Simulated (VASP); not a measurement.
HfOs:

```
Hf Os
1.0
     3.23900    0.00000    0.00000
     0.00000    3.23900    0.00000
     0.00000    0.00000    3.23900
Hf Os
1 1
Cartesian
  0.0000 0.0000 0.0000
  1.6195 1.6195 1.6195
```

- Program: VASP 6.6.1
- Task: relaxation of cell and atoms
- Functional: LDA
- Potentials or basis: VASP PAW LDA potentials, release 64 (Hf_pv, Os)
- Cutoff: 600 eV
- k mesh: 9 × 9 × 9
- Occupations: gaussian, width 0.1 eV
- Spin: no spin polarisation

At the start: pressure -8.4 GPa; volume 16.99 Å³/atom.

**Question.** Where does the relaxation end?

**Answer.** Over 4 steps the energy falls by 16.5 meV/atom and the volume is 16.39 Å³/atom (-3.6 %); space group Pm-3m (No. 221, to 0.1 Å) before and after.

The path:
| step | energy change (eV) | largest force (eV/Å) | pressure (GPa) | volume (Å³) |
| --- | --- | --- | --- | --- |
| 1 | 0.0000 | 0.0000 | -8.45 | 33.98 |
| 2 | 0.2259 | 0.0000 | 30.25 | 29.76 |
| 3 | -0.0329 | 0.0000 | -0.32 | 32.81 |
| 4 | -0.0330 | 0.0000 | -0.05 | 32.77 |

Final structure:
```xyz
2
Lattice="3.2002 0.0000 0.0000 0.0000 3.2002 0.0000 0.0000 0.0000 3.2002" Properties=species:S:1:pos:R:3 pbc="T T T"
Hf    0.0000    0.0000    0.0000
Os    1.6001    1.6001    1.6001
```

Cost: the LDA cell relaxation behind this (2 atoms in its input) took 47 s of wall time on one MPI rank of Intel Xeon 8481C. The command was `mpirun -np 1 vasp_std > vasp.out`. The host was shared with other jobs, which can slow a run.
